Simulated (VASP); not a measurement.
# ErH2 (Fm-3m) in VASP: further runs

ErH2 is run at these levels: PBEsol; tasks: single point.

All numbers are computed with VASP 6.6.1; they aren't measurements. Logs are shortened: lines on timing, memory, paths and dates and some standing lists are left out, and cuts for length are marked.

**1. The cell of the first run**

It takes space group Fm-3m (No. 225, cubic). Conventional cell: a = 5.123 Å, b = 5.123 Å, c = 5.123 Å, α = 90.00°, β = 90.00°, γ = 90.00°. Within 2.9 Å of Er (site symmetry m-3m) lie 8 H at 2.22 Å. H (site symmetry -43m) has 4 Er at 2.22 Å and 6 H at 2.56 Å within 2.9 Å.

**2. Single point, PBEsol, collinear spin, ferromagnetic start**

Contents of INCAR:

```
SYSTEM = ErH2
PREC = Accurate ; ENCUT = 600
EDIFF = 1E-6 ; ISMEAR = 1
SIGMA = 0.1 ; LREAL = .FALSE.
LASPH = .TRUE. ; NELM = 200
ALGO = Normal ; ISIF = 2
LWAVE = .FALSE. ; LCHARG = .FALSE.
ISPIN = 2 ; MAGMOM = 3 0 0
LORBIT = 11 ; LMAXMIX = 6
GGA = PS ; NBANDS = 23
GGA_COMPAT = .FALSE.
```

Contents of KPOINTS:

```
regular mesh
0
G
  4 4 4
  0 0 0
```

Contents of POSCAR:

```
ErH2
1.0
    0.0000000000      2.5615000000      2.5615000000
    2.5615000000      0.0000000000      2.5615000000
    2.5615000000      2.5615000000      0.0000000000
Er H
1 2
Direct
    0.0000000000      0.0000000000      0.0000000000
    0.2500000000      0.2500000000      0.2500000000
    0.7500000000      0.7500000000      0.7500000000
```

Potentials or basis: VASP PAW PBE potentials, release 64 (Er, H).

The run is started by

```bash
$ cat potpaw_PBE.64/Er/POTCAR potpaw_PBE.64/H/POTCAR > POTCAR
$ mpirun -np 1 vasp_std > vasp.out
```

OUTCAR:

```text
SYSTEM = ErH2
   PREC = Accurate
   ENCUT = 600
   EDIFF = 1E-6
   ISMEAR = 1
   LREAL = .FALSE.
   LASPH = .TRUE.
   NELM = 200
   ISIF = 2
   ISPIN = 2
   LORBIT = 11
   GGA = PS

 ion  position               nearest neighbor table
   1  0.000  0.000  0.000-   3 2.22   3 2.22   3 2.22   2 2.22   2 2.22   2 2.22   3 2.22   2 2.22

   2  0.250  0.250  0.250-   1 2.22   1 2.22   1 2.22   1 2.22
   3  0.750  0.750  0.750-   1 2.22   1 2.22   1 2.22   1 2.22

  LATTYP: Found a face centered cubic cell.
 ALAT       =     5.1230000000

  Lattice vectors:

 A1 = (   0.0000000000,   2.5615000000,   2.5615000000)
 A2 = (   2.5615000000,   0.0000000000,   2.5615000000)
 A3 = (   2.5615000000,   2.5615000000,   0.0000000000)

Analysis of symmetry for initial positions (statically):
=====================================================================
 Subroutine PRICEL returns:
 Original cell was already a primitive cell.

 Routine SETGRP: Setting up the symmetry group for a
 face centered cubic supercell.

 Subroutine GETGRP returns: Found 48 space group operations
 (whereof 48 operations were pure point group operations)
 out of a pool of 48 trial point group operations.

The static configuration has the point symmetry O_h .

Analysis of symmetry for dynamics (positions and initial velocities):
=====================================================================
 Subroutine PRICEL returns:
 Original cell was already a primitive cell.

 Routine SETGRP: Setting up the symmetry group for a
 face centered cubic supercell.

 Subroutine GETGRP returns: Found 48 space group operations
 (whereof 48 operations were pure point group operations)
 out of a pool of 48 trial point group operations.

The dynamic configuration has the point symmetry O_h .

Analysis of structural, dynamic, and magnetic symmetry:
=====================================================================
 Subroutine PRICEL returns:
 Original cell was already a primitive cell.

 Routine SETGRP: Setting up the symmetry group for a
 face centered cubic supercell.

 Subroutine GETGRP returns: Found 48 space group operations
 (whereof 48 operations were pure point group operations)
 out of a pool of 48 trial point group operations.

The overall configuration has the point symmetry O_h .

 Subroutine INISYM returns: Found 48 space group operations
 (whereof 48 operations are pure point group operations),
 and found     1 'primitive' translations

----------------------------------------------------------------------------------------

                                     Primitive cell

  volume of cell :      33.6134

  direct lattice vectors                    reciprocal lattice vectors
     0.000000000  2.561500000  2.561500000    -0.195198126  0.195198126  0.195198126
     2.561500000  0.000000000  2.561500000     0.195198126 -0.195198126  0.195198126
     2.561500000  2.561500000  0.000000000     0.195198126  0.195198126 -0.195198126

  length of vectors
     3.622508040  3.622508040  3.622508040     0.338093072  0.338093072  0.338093072

  position of ions in fractional coordinates (direct lattice)
     0.000000000  0.000000000  0.000000000
     0.250000000  0.250000000  0.250000000
     0.750000000  0.750000000  0.750000000

  ion indices of the primitive-cell ions
   primitive index   ion index
                 1           1
                 2           2
                 3           3

----------------------------------------------------------------------------------------

 KPOINTS: regular mesh

Automatic generation of k-mesh.
 Grid dimensions read from file:
 generate k-points for:    4    4    4

 Generating k-lattice:

  Cartesian coordinates                     Fractional coordinates (reciprocal lattice)
    -0.048799532  0.048799532  0.048799532     0.250000000  0.000000000  0.000000000
     0.048799532 -0.048799532  0.048799532     0.000000000  0.250000000  0.000000000
     0.048799532  0.048799532 -0.048799532     0.000000000  0.000000000  0.250000000

  Length of vectors
     0.084523268  0.084523268  0.084523268

  Shift w.r.t. Gamma in fractional coordinates (k-lattice)
     0.000000000  0.000000000  0.000000000

 Subroutine IBZKPT returns following result:
 ===========================================

 Found      8 irreducible k-points:

 Following reciprocal coordinates:
            Coordinates               Weight
  0.000000  0.000000  0.000000      1.000000
  0.250000  0.000000  0.000000      8.000000
  0.500000  0.000000  0.000000      4.000000
  0.250000  0.250000  0.000000      6.000000
  0.500000  0.250000  0.000000     24.000000
 -0.250000  0.250000  0.000000     12.000000
  0.500000  0.500000  0.000000      3.000000
 -0.250000  0.500000  0.250000      6.000000
   k-points           NKPTS =      8   k-points in BZ     NKDIM =      8   number of bands    NBANDS=     23
   number of dos      NEDOS =    301   number of ions     NIONS =      3
   total plane-waves  NPLWV =  27000
   dimension x,y,z NGX =    30 NGY =   30 NGZ =   30
   dimension x,y,z NGXF=    60 NGYF=   60 NGZF=   60
   ions per type =               1   2
   NGX,Y,Z   is equivalent  to a cutoff of  13.77, 13.77, 13.77 a.u.
   NGXF,Y,Z  is equivalent  to a cutoff of  27.54, 27.54, 27.54 a.u.
 SYSTEM =  ErH2
   PREC   = accura    normal or accurate (medium, high low for compatibility)
   ISTART =      0    job   : 0-new  1-cont  2-samecut
   ICHARG =      2    charge: 1-file 2-atom 10-const
   ISPIN  =      2    spin polarized calculation?
   LNONCOLLINEAR =      F non collinear calculations
   LSORBIT =      F    spin-orbit coupling
   LASPH  =      T    aspherical Exc in radial PAW
   ENCUT  =  600.0 eV  44.10 Ry    6.64 a.u.   7.24  7.24  7.24*2*pi/ulx,y,z
   NELM   =    200;   NELMIN=  2; NELMDL= -5     # of ELM steps
   EDIFF  = 0.1E-05   stopping-criterion for ELM
   LREAL  =      F    real-space projection
   EDIFFG = 0.1E-04   stopping-criterion for IOM
   NSW    =      0    number of steps for IOM
   IBRION =     -1    ionic relax: 0-MD 1-quasi-New 2-CG
   NFREE  =      0    steps in history (QN), initial steepest desc. (CG)
   ISIF   =      2    stress and relaxation
   ISYM   =      2    0-nonsym 1-usesym 2-fastsym
   POTIM  = 0.5000    time-step for ionic-motion
   TEBEG  =    0.0;   TEEND  =   0.0 temperature during run
   PSTRESS=    0.0 pullay stress
   NELECT =      24.0000    total number of electrons
   NUPDOWN=      -1.0000    fix difference up-down
   EMIN   =  10.00;   EMAX   =-10.00  energy-range for DOS
   EFERMI =   0.00;   METHOD = LEGACY
   ISMEAR =     1;   SIGMA  =   0.10  broadening in eV -4-tet -1-fermi 0-gaus
   EFERMI_NEDOS =   21; number of points for ismear=-14 and -15
   IALGO  =     38    algorithm
   IMIX   =      4    mixing-type and parameters
     AMIX     =   0.40;   BMIX     =  1.00
     AMIX_MAG =   1.60;   BMIX_MAG =  1.00
  volume/ion in A,a.u.               =      11.20        75.61
  Fermi-wavevector in a.u.,A,eV,Ry     =   1.463213  2.765072 29.129969  2.140992
  Thomas-Fermi vector in A             =   2.579335
   LORBIT       =     11    0 simple, 1 ext, 2 COOP (PROOUT), +10 PAW based schemes
   GGA     = PS    functional components
   LHFCALC =     F    Hartree Fock is set to
   AEXX    =    0.0000 exact exchange contribution
   IVDW    =     0    specifies the selected vdW correction
   LEPSILON=     F    determine dielectric tensor
   LRPA    =     F    only Hartree local field effects (RPA)
 spin polarized calculation
 Methfessel and Paxton  Order N= 1 SIGMA  =   0.10
  energy-cutoff  :      600.00
  volume of cell :       33.61
 maximum number of plane-waves:      1139
 NGX is ok and might be reduce to    30

 number of electron      24.0000003 magnetization       2.2468178

 Free energy of the ion-electron system (eV)
  ---------------------------------------------------
  ext. energy  EPLUGINS =         0.00000000
  ---------------------------------------------------
  free energy    TOTEN  =       -13.96352403 eV

  energy without entropy =      -13.94511818  energy(sigma->0) =      -13.95738874

 E-fermi :   2.3517     XC(G=0): -10.7370

 val. band max:        2.3138779708   @ k =   0.2500   0.2500   0.0000
 cond. band min:       2.3632434534   @ k =  -0.2500   0.2500   0.0000
 fundamental gap:      0.0493654826
 Fermi energy:         2.3517012263

 spin component 1

 k-point     1 :       0.0000    0.0000    0.0000
  band No.  band energies     occupation
      1     -46.8178      1.00000
      2     -20.6466      1.00000
      3     -20.6466      1.00000
      4     -20.6466      1.00000
      5      -5.8364      1.00000
      6      -1.0504      1.00000
[... 15 lines left out ...]
     22      14.9364      0.00000
     23      23.1953      0.00000
[... 158 lines left out ...]
  band No.  band energies     occupation
      1     -46.7722      1.00000
      2     -21.0304      1.00000
      3     -21.0304      1.00000
      4     -20.8425      1.00000
      5      -1.7822      1.00000
      6      -1.7822      1.00000
[... 15 lines left out ...]
     22      15.1343      0.00000
     23      18.9479      0.00000
 Fermi energy:         2.3517012263

 spin component 2

 k-point     1 :       0.0000    0.0000    0.0000
  band No.  band energies     occupation
      1     -45.7677      1.00000
      2     -19.9251      1.00000
      3     -19.9251      1.00000
      4     -19.9251      1.00000
      5      -5.9444      1.00000
      6       0.5878      1.00000
[... 15 lines left out ...]
     22      14.6458      0.00000
     23      23.3310      0.00000
[... 159 lines left out ...]
      1     -45.7168      1.00000
      2     -20.3495      1.00000
      3     -20.3495      1.00000
      4     -20.1415      1.00000
      5      -1.7253      1.00000
      6      -1.7253      1.00000
[... 15 lines left out ...]
     22      15.0942      0.00000
     23      18.6674      0.00000

------------------------ aborting loop because EDIFF is reached ----------------------------------------

  FORCE on cell =-STRESS in cart. coord.  units (eV):
  Direction    XX          YY          ZZ          XY          YZ          ZX
  --------------------------------------------------------------------------------------
  -------------------------------------------------------------------------------------
  Total        0.2887468      0.2887468      0.2887468      0.0000000      0.0000000     -0.0000000
  in kB       13.7630484     13.7630484     13.7630484      0.0000000      0.0000000     -0.0000000
  external PRESSURE =      13.7630484 kB  Pullay stress =       0.0000000 kB

 VOLUME and BASIS-vectors are now :
 -----------------------------------------------------------------------------
  energy-cutoff  :      600.00
  volume of cell :       33.61
      direct lattice vectors                 reciprocal lattice vectors
     0.000000000  2.561500000  2.561500000    -0.195198126  0.195198126  0.195198126
     2.561500000  0.000000000  2.561500000     0.195198126 -0.195198126  0.195198126
     2.561500000  2.561500000  0.000000000     0.195198126  0.195198126 -0.195198126

 POSITION                                       TOTAL-FORCE (eV/Angst)
 -----------------------------------------------------------------------------------
      0.00000      0.00000      0.00000         0.000000     -0.000000     -0.000000
      1.28075      1.28075      1.28075        -0.000000     -0.000000      0.000000
      3.84225      3.84225      3.84225         0.000000      0.000000      0.000000
 -----------------------------------------------------------------------------------
    total drift:                                0.000000     -0.000000     -0.000000

  FREE ENERGIE OF THE ION-ELECTRON SYSTEM (eV)
  ---------------------------------------------------
  free  energy   TOTEN  =       -13.9635240284 eV

  energy  without entropy=      -13.9451181760  energy(sigma->0) =      -13.95738874

 total charge

# of ion       s       p       d       f       tot
--------------------------------------------------
    1        2.070   5.811   0.434  11.318  19.633
    2        0.552   0.006   0.000   0.000   0.558
    3        0.552   0.006   0.000   0.000   0.558
--------------------------------------------------
tot          3.174   5.824   0.434  11.318  20.750

 magnetization (x)

# of ion       s       p       d       f       tot
--------------------------------------------------
    1       -0.002  -0.024  -0.032   2.475   2.417
    2       -0.001  -0.001   0.000   0.000  -0.002
    3       -0.001  -0.001   0.000   0.000  -0.002
--------------------------------------------------
tot         -0.004  -0.026  -0.032   2.475   2.413
```

Wall time 76 s (1 thread of Intel Xeon 8481C, shared host); peak memory 0.2 GiB.

What came out:

```
Free energy                                           : -13.9635 eV
Pressure                                              : 1.4 GPa
Net moment                                            : 2.25 μB per cell
Site moments                                          : Er +2.42; H -0.00 μB
Valence electrons inside the program's atomic spheres : Er 19.63; H 0.56
```

Caveat: the k points lie up to 0.53 Å⁻¹ apart; the magnetic or orbital state may not be the lowest; the PAW data sets were made with another functional, which shifts forces and pressure a little; spin-orbit coupling is left out, which moves the levels of the heavy elements; semilocal functionals describe open f shells poorly, which spoils levels, moments and volumes.

[end of part 1 of 2]
